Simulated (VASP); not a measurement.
# CoSi (WC type) (P-6m2) in VASP: notebook

CoSi (WC type) is run at these levels: PBE; tasks: relaxation of cell and atoms.

Everything below comes from runs of VASP 6.6.1. Logs are shortened: lines on timing, memory, paths and dates and some standing lists are left out, and cuts for length are marked.

### Step 1. The cell of the first run

It takes space group P-6m2 (No. 187, hexagonal). The conventional cell has a = 2.491 Å, b = 2.491 Å, c = 3.382 Å, α = 90.00°, β = 90.00°, γ = 120.00°. Co (site symmetry -6m2) has 6 Si at 2.22 Å and 6 Co at 2.49 Å within 2.9 Å. Within 2.9 Å of Si (site symmetry -6m2) lie 6 Co at 2.22 Å and 6 Si at 2.49 Å.

### Step 2. Relaxation of cell and atoms, PBE, target pressure 68 GPa, at which the enthalpy is minimised

INCAR reads:

```
PREC     = Accurate       # precision mode
ENCUT    = 600            # plane-wave cutoff, eV
EDIFF    = 1E-6           # SCF threshold, eV
ISMEAR   = -1             # smearing method
SIGMA    = 0.08           # smearing width, eV
LREAL    = F              # projectors in reciprocal space
LASPH    = T              # aspherical terms in the spheres
NELM     = 100            # most SCF steps
ALGO     = Normal         # electronic algorithm
ISIF     = 3              # what is computed and relaxed
LWAVE    = F              # write WAVECAR
LCHARG   = F              # write CHGCAR
GGA      = PE             # functional
IBRION   = 2              # ionic algorithm
NSW      = 32             # ionic steps
EDIFFG   = -0.005         # ionic threshold
PSTRESS  = 680.0
```

KPOINTS reads:

```
regular mesh
0
Gamma
  16 16 14
```

POSCAR reads:

```
CoSi
1.0
    2.4911839272      0.0000000000      0.0000000000
   -1.2455919636      2.1574285665      0.0000000000
    0.0000000000      0.0000000000      3.3818231222
Co Si
1 1
Direct
    0.0000000000      0.0000000000      0.0000000000
    0.3333333333      0.6666666667      0.5000000000
```

Potentials or basis: VASP PAW PBE potentials, release 64 (Co, Si).

Command:

```bash
$ cat potpaw_PBE.64/Co/POTCAR potpaw_PBE.64/Si/POTCAR > POTCAR
$ mpirun -np 1 vasp_std > vasp.out
```

OUTCAR:

```text
PREC = Accurate
   ENCUT = 600
   EDIFF = 1E-6
   ISMEAR = -1
   LREAL = F
   LASPH = T
   NELM = 100
   ISIF = 3
   GGA = PE
   IBRION = 2
   NSW = 32
   EDIFFG = -0.005
   PSTRESS = 680.0

 ion  position               nearest neighbor table
   1  0.000  0.000  0.000-   2 2.22   2 2.22   2 2.22   2 2.22   2 2.22   2 2.22
   2  0.333  0.667  0.500-   1 2.22   1 2.22   1 2.22   1 2.22   1 2.22   1 2.22

  LATTYP: Found a hexagonal cell.
 ALAT       =     2.4911839272
 C/A-ratio  =     1.3575164344

  Lattice vectors:

 A1 = (   2.4911839272,   0.0000000000,   0.0000000000)
 A2 = (  -1.2455919636,   2.1574285665,   0.0000000000)
 A3 = (   0.0000000000,   0.0000000000,   3.3818231222)

Analysis of symmetry for initial positions (statically):
=====================================================================
 Subroutine PRICEL returns:
 Original cell was already a primitive cell.

 Routine SETGRP: Setting up the symmetry group for a
 hexagonal supercell.

 Subroutine GETGRP returns: Found 12 space group operations
 (whereof 12 operations were pure point group operations)
 out of a pool of 24 trial point group operations.

The static configuration has the point symmetry D_3h.

Analysis of symmetry for dynamics (positions and initial velocities):
=====================================================================
 Subroutine PRICEL returns:
 Original cell was already a primitive cell.

 Routine SETGRP: Setting up the symmetry group for a
 hexagonal supercell.

 Subroutine GETGRP returns: Found 12 space group operations
 (whereof 12 operations were pure point group operations)
 out of a pool of 24 trial point group operations.

The dynamic configuration has the point symmetry D_3h.

 Subroutine INISYM returns: Found 12 space group operations
 (whereof 12 operations are pure point group operations),
 and found     1 'primitive' translations

----------------------------------------------------------------------------------------

                                     Primitive cell

  volume of cell :      18.1758

  direct lattice vectors                    reciprocal lattice vectors
     2.491183927  0.000000000  0.000000000     0.401415564  0.231757384  0.000000000
    -1.245591964  2.157428567  0.000000000     0.000000000  0.463514767  0.000000000
     0.000000000  0.000000000  3.381823122     0.000000000  0.000000000  0.295698493

  length of vectors
     2.491183927  2.491183927  3.381823122     0.463514767  0.463514767  0.295698493

  position of ions in fractional coordinates (direct lattice)
     0.000000000  0.000000000  0.000000000
     0.333333333  0.666666667  0.500000000

  ion indices of the primitive-cell ions
   primitive index   ion index
                 1           1
                 2           2

----------------------------------------------------------------------------------------

 KPOINTS: regular mesh

Automatic generation of k-mesh.
 Grid dimensions read from file:
 generate k-points for:   16   16   14

 Generating k-lattice:

  Cartesian coordinates                     Fractional coordinates (reciprocal lattice)
     0.025088473  0.014484836  0.000000000     0.062500000 -0.000000000  0.000000000
     0.000000000  0.028969673  0.000000000     0.000000000  0.062500000  0.000000000
     0.000000000  0.000000000  0.021121321     0.000000000  0.000000000  0.071428571

  Length of vectors
     0.028969673  0.028969673  0.021121321

  Shift w.r.t. Gamma in fractional coordinates (k-lattice)
     0.000000000  0.000000000  0.000000000

 Subroutine IBZKPT returns following result:
 ===========================================

 Found    240 irreducible k-points:

 Following reciprocal coordinates:
            Coordinates               Weight
  0.000000  0.000000  0.000000      1.000000
  0.062500  0.000000  0.000000      6.000000
  0.125000  0.000000  0.000000      6.000000
  0.187500 -0.000000  0.000000      6.000000
  0.250000  0.000000  0.000000      6.000000
  0.312500 -0.000000  0.000000      6.000000
[... 16 lines left out ...]
  0.187500  0.187500  0.000000      6.000000
  0.250000  0.187500  0.000000     12.000000
 [... further k-points ...]
   k-points           NKPTS =    240   k-points in BZ     NKDIM =    240   number of bands    NBANDS=     10
   number of dos      NEDOS =    301   number of ions     NIONS =      2
   total plane-waves  NPLWV =  11200
   dimension x,y,z NGX =    20 NGY =   20 NGZ =   28
   dimension x,y,z NGXF=    40 NGYF=   40 NGZF=   56
   ions per type =               1   1
   NGX,Y,Z   is equivalent  to a cutoff of  13.35, 13.35, 13.76 a.u.
   NGXF,Y,Z  is equivalent  to a cutoff of  26.69, 26.69, 27.53 a.u.
 SYSTEM =  unknown system
   PREC   = accura    normal or accurate (medium, high low for compatibility)
   ISTART =      0    job   : 0-new  1-cont  2-samecut
   ICHARG =      2    charge: 1-file 2-atom 10-const
   ISPIN  =      1    spin polarized calculation?
   LNONCOLLINEAR =      F non collinear calculations
   LSORBIT =      F    spin-orbit coupling
   LASPH  =      T    aspherical Exc in radial PAW
   ENCUT  =  600.0 eV  44.10 Ry    6.64 a.u.   4.98  4.98  6.75*2*pi/ulx,y,z
   NELM   =    100;   NELMIN=  2; NELMDL= -5     # of ELM steps
   EDIFF  = 0.1E-05   stopping-criterion for ELM
   LREAL  =      F    real-space projection
   EDIFFG = -.5E-02   stopping-criterion for IOM
   NSW    =     32    number of steps for IOM
   IBRION =      2    ionic relax: 0-MD 1-quasi-New 2-CG
   NFREE  =      1    steps in history (QN), initial steepest desc. (CG)
   ISIF   =      3    stress and relaxation
   ISYM   =      2    0-nonsym 1-usesym 2-fastsym
   POTIM  = 0.5000    time-step for ionic-motion
   TEBEG  =    0.0;   TEEND  =   0.0 temperature during run
   PSTRESS=  680.0 pullay stress
   NELECT =      13.0000    total number of electrons
   NUPDOWN=      -1.0000    fix difference up-down
   EMIN   =  10.00;   EMAX   =-10.00  energy-range for DOS
   EFERMI =   0.00;   METHOD = LEGACY
   ISMEAR =    -1;   SIGMA  =   0.08  broadening in eV -4-tet -1-fermi 0-gaus
   EFERMI_NEDOS =   21; number of points for ismear=-14 and -15
   IALGO  =     38    algorithm
   IMIX   =      4    mixing-type and parameters
     AMIX     =   0.40;   BMIX     =  1.00
     AMIX_MAG =   1.60;   BMIX_MAG =  1.00
  volume/ion in A,a.u.               =       9.09        61.33
  Fermi-wavevector in a.u.,A,eV,Ry     =   1.464058  2.766668 29.163618  2.143465
  Thomas-Fermi vector in A             =   2.580079
   LORBIT       =      0    0 simple, 1 ext, 2 COOP (PROOUT), +10 PAW based schemes
   GGA     = PE    functional components
   LHFCALC =     F    Hartree Fock is set to
   AEXX    =    0.0000 exact exchange contribution
   IVDW    =     0    specifies the selected vdW correction
   LEPSILON=     F    determine dielectric tensor
   LRPA    =     F    only Hartree local field effects (RPA)
 conjugate gradient relaxation of ions
 non-spin polarized calculation
  energy-cutoff  :      600.00
  volume of cell :       18.18
 maximum number of plane-waves:       622
 NGX is ok and might be reduce to    20
   NGX =  9   NGY =  9   NGZ = 13

--------------------------------------- Ionic step        1  -------------------------------------------

 number of electron      13.0000005 magnetization

 Free energy of the ion-electron system (eV)
  ---------------------------------------------------
  ext. energy  EPLUGINS =         0.00000000
  ---------------------------------------------------
  free energy    TOTEN  =       -12.46704148 eV

  energy without entropy =      -12.44102425  energy(sigma->0) =      -12.45403286

------------------------ aborting loop because EDIFF is reached ----------------------------------------

  FORCE on cell =-STRESS in cart. coord.  units (eV):
  Direction    XX          YY          ZZ          XY          YZ          ZX
  --------------------------------------------------------------------------------------
  -------------------------------------------------------------------------------------
  Total        7.6922616      7.6922616      7.7402555      0.0000000     -0.0000000     -0.0000000
  in kB      678.0652973    678.0652973    682.2959175      0.0000000     -0.0000000     -0.0000000
  external PRESSURE =      -0.5244960 kB  Pullay stress =     680.0000000 kB
[... 93 lines left out ...]
  FREE ENERGIE OF THE ION-ELECTRON SYSTEM (eV)
  ---------------------------------------------------
  free  energy   TOTEN  =       -12.4641847627 eV

  energy  without entropy=      -12.4380659107  energy(sigma->0) =      -12.45112534

  enthalpy is  TOTEN    =        -4.7528501742 eV   P V=        7.7113345885

[... ionic steps 4 to 7 ...]

--------------------------------------- Ionic step        8  -------------------------------------------

 number of electron      13.0000005 magnetization

------------------------ aborting loop because EDIFF is reached ----------------------------------------

  FORCE on cell =-STRESS in cart. coord.  units (eV):
  Direction    XX          YY          ZZ          XY          YZ          ZX
  --------------------------------------------------------------------------------------
  -------------------------------------------------------------------------------------
  Total        7.7523279      7.7523279      7.7455106      0.0000000      0.0000000      0.0000000
  in kB      683.5119608    683.5119608    682.9108902      0.0000000      0.0000000      0.0000000
  external PRESSURE =       3.3116039 kB  Pullay stress =     680.0000000 kB
[... 61 lines left out ...]
  enthalpy is  TOTEN    =        -4.7528496199 eV   P V=        7.7126807376

--------------------------------------- Ionic step       10  -------------------------------------------

 number of electron      13.0000005 magnetization

 Free energy of the ion-electron system (eV)
  ---------------------------------------------------
  ext. energy  EPLUGINS =         0.00000000
  ---------------------------------------------------
  free energy    TOTEN  =       -12.46543783 eV

  energy without entropy =      -12.43930177  energy(sigma->0) =      -12.45236980

 E-fermi :  15.4319     XC(G=0): -13.8028

 val. band max:       15.4119798277   @ k =   0.4375   0.1250   0.2143
 cond. band min:      15.4349628262   @ k =   0.2500   0.1875   0.4286
 fundamental gap:      0.0229829985
 Fermi energy:        15.4319417724

 k-point     1 :       0.0000    0.0000    0.0000
  band No.  band energies     occupation
      1      -0.4573      2.00000
      2       9.9418      2.00000
      3      11.6725      2.00000
      4      13.0955      2.00000
      5      13.0955      2.00000
      6      14.0123      2.00000
      7      14.0123      2.00000
      8      19.4365      0.00000
      9      27.5817      0.00000
     10      27.5817      0.00000
[... 287 lines left out ...]
 k-point    24 :       0.2500    0.1875    0.0000
  band No.  band energies     occupation
      1       3.9127      2.00000
      2      10.4734      2.00000
      3      10.5724      2.00000
      4      11.1928      2.00000
      5      12.9290      2.00000
      6      14.6552      1.99988
      7      16.9255      0.00000
      8      17.8964      0.00000
      9      18.7840      0.00000
     10      22.0066      0.00000

 [... further k-points ...]
[... 5 lines left out ...]
  --------------------------------------------------------------------------------------
  -------------------------------------------------------------------------------------
  Total        7.7207969      7.7207969      7.7161557      0.0000000     -0.0000000      0.0000000
  in kB      680.7237487    680.7237487    680.3145395      0.0000000     -0.0000000      0.0000000
  external PRESSURE =       0.5873456 kB  Pullay stress =     680.0000000 kB
[... 17 lines left out ...]
  FREE ENERGIE OF THE ION-ELECTRON SYSTEM (eV)
  ---------------------------------------------------
  free  energy   TOTEN  =       -12.4654378254 eV

  energy  without entropy=      -12.4393017720  energy(sigma->0) =      -12.45236980

  enthalpy is  TOTEN    =        -4.7528496886 eV   P V=        7.7125881368

 reached required accuracy - stopping structural energy minimisation
```

Wall time 3.8 min (1 thread of Intel Xeon Platinum 8175M at 2.50GHz (Skylake/Cascade Lake), shared host); peak memory 0.19 GiB.

What came out:

* Free energy: -12.4654 eV
* Relaxed volume: 9.09 Å³/atom
* Relaxed cell: a = 2.490 Å, b = 2.490 Å, c = 3.384 Å, α = 90.00°, β = 90.00°, γ = 120.00°
* Space group after relaxing (to 0.1 Å): P-6m2 (No. 187)
* Energy change on relaxing (the run minimises the enthalpy): +0.8 meV/atom
* Ionic steps: 10
* Pressure after relaxing: 68.1 GPa
* Band gap on the k mesh: zero (an odd number of electrons rules out a gap without spin polarisation)

Step by step:
```csv
step,energy change (eV),largest force (eV/Å),pressure (GPa),volume (Å³)
1,0.0000,0.0000,67.95,18.18
2,0.0033,0.0000,68.09,18.17
3,0.0029,0.0000,68.14,18.17
4,0.0023,0.0000,68.03,18.17
5,0.0026,0.0000,68.28,18.17
6,0.0006,0.0000,67.90,18.17
7,0.0014,0.0000,67.95,18.17
8,0.0017,0.0000,68.33,18.17
9,0.0015,0.0000,67.79,18.17
10,0.0016,0.0000,68.06,18.17
```

Final structure:
```yaml
crystal:
  lattice:
    - [2.49008, 0.00000, 0.00000]
    - [-1.24504, 2.15647, 0.00000]
    - [0.00000, 0.00000, 3.38412]
  atoms:
    - { symbol: Co, position: [0.00000, 0.00000, 0.00000] }
    - { symbol: Si, position: [0.33333, 0.66667, 0.50000] }
```

Caveat: the cell is relaxed towards a set pressure, so the run minimises the enthalpy, not the energy; the run has no spin polarisation. Spin polarisation is off, so any magnetic state and its effect on volume and gap are missing.

### Step 3. Relaxation of cell and atoms, PBE, target pressure 68 GPa, at which the enthalpy is minimised

This run uses another cell than the first one, of 9.89 Å³/atom.

INCAR reads:

```
SYSTEM = CoSi
PREC = Accurate ; ENCUT = 600
EDIFF = 1E-7 ; ISMEAR = -1
SIGMA = 0.08 ; LREAL = .False.
LASPH = .True. ; NELM = 60
ALGO = Normal ; ISIF = 3
LWAVE = .False. ; LCHARG = .False.
GGA = PE ; IBRION = 2
NSW = 60 ; EDIFFG = -0.005
PSTRESS = 680.0
```

KPOINTS reads:

```
Automatic mesh
0
Gamma
  16 16 14
  0 0 0
```

POSCAR reads:

```
CoSi
1.0
    2.8563884461      0.0000000000      0.0000000000
   -1.4281942231      2.4737049574      0.0000000000
    0.0000000000      0.0000000000      2.7992606772
Co Si
1 1
Direct
    0.0000000000      0.0000000000      0.0000000000
    0.3333333333      0.6666666667      0.5000000000
```

Potentials or basis: VASP PAW PBE potentials, release 64 (Co, Si).

Command:

```bash
$ cat potpaw_PBE.64/Co/POTCAR potpaw_PBE.64/Si/POTCAR > POTCAR
$ mpirun -np 1 vasp_std > vasp.out
```

Run time: 12 min. Hardware: 1 thread of Intel Xeon Platinum 8175M at 2.50GHz (Skylake/Cascade Lake), shared host; peak memory 0.23 GiB.

It converged, with:

```
Free energy                                                : -12.4654 eV
Relaxed volume                                             : 9.09 Å³/atom
Relaxed cell                                               : a = 2.490 Å, b = 2.490 Å, c = 3.383 Å, α = 90.00°, β = 90.00°, γ = 120.00°
Space group after relaxing (to 0.1 Å)                      : P-6m2 (No. 187)
Energy change on relaxing (the run minimises the enthalpy) : -51.5 meV/atom
Ionic steps                                                : 23
Pressure after relaxing                                    : 68.0 GPa
Band gap on the k mesh                                     : zero (an odd number of electrons rules out a gap without spin polarisation)
```

Step by step:
```tsv
step	energy change (eV)	largest force (eV/Å)	pressure (GPa)	volume (Å³)
1	0.0000	0.0000	57.22	19.78
2	0.8066	0.0000	101.95	17.92
3	0.3248	0.0000	75.84	18.91
4	0.3577	0.0000	79.88	18.61
5	0.4264	0.0000	96.17	17.60
6	2.4730	0.0000	185.79	15.09
7	0.5690	0.0000	107.55	17.08
8	0.7375	0.0000	117.05	16.72
9	0.7098	0.0000	115.24	16.74
10	0.6708	0.0000	110.79	16.77
11	0.5924	0.0000	106.65	16.89
12	0.3731	0.0000	94.87	17.23
13	0.0009	0.0000	73.97	17.94
14	-0.0980	0.0000	68.15	18.16
15	-0.1101	0.0000	67.44	18.19
16	-0.1077	0.0000	67.59	18.18
17	-0.1044	0.0000	67.81	18.18
18	-0.0980	0.0000	68.25	18.16
19	-0.0996	0.0000	68.15	18.16
20	-0.1001	0.0000	68.12	18.17
21	-0.1017	0.0000	68.04	18.17
22	-0.1049	0.0000	67.93	18.18
23	-0.1030	0.0000	68.02	18.17
```

Final structure:
```yaml
crystal:
  lattice:
    - [2.49035, 0.00000, 0.00000]
    - [-1.24517, 2.15671, 0.00000]
    - [0.00000, 0.00000, 3.38336]
  atoms:
    - { symbol: Co, position: [0.00000, 0.00000, 0.00000] }
    - { symbol: Si, position: [0.33333, 0.66667, 0.50000] }
```

Levels at points of the mesh, in eV from the Fermi level:
```tsv
k point	band 5	band 6	band 7	band 8	band 9	band 10
(0.00, 0.00, 0.00)	-2.34	-1.42	-1.42	4.01	12.15	12.15
(0.50, 0.00, 0.00)	-2.03	-0.03	0.99	3.93	5.67	6.04
(0.00, 0.00, 0.50)	-2.28	-1.69	-1.69	10.36	12.96	12.96
(0.50, 0.00, 0.50)	-2.54	-2.35	-0.02	1.29	3.80	8.64
```

Caveat: the cell is relaxed towards a set pressure, so the run minimises the enthalpy, not the energy; a cell axis changed by over 15 % at a fixed basis, so the end point is rough; the run has no spin polarisation. Spin polarisation is off, so any magnetic state and its effect on volume and gap are missing.
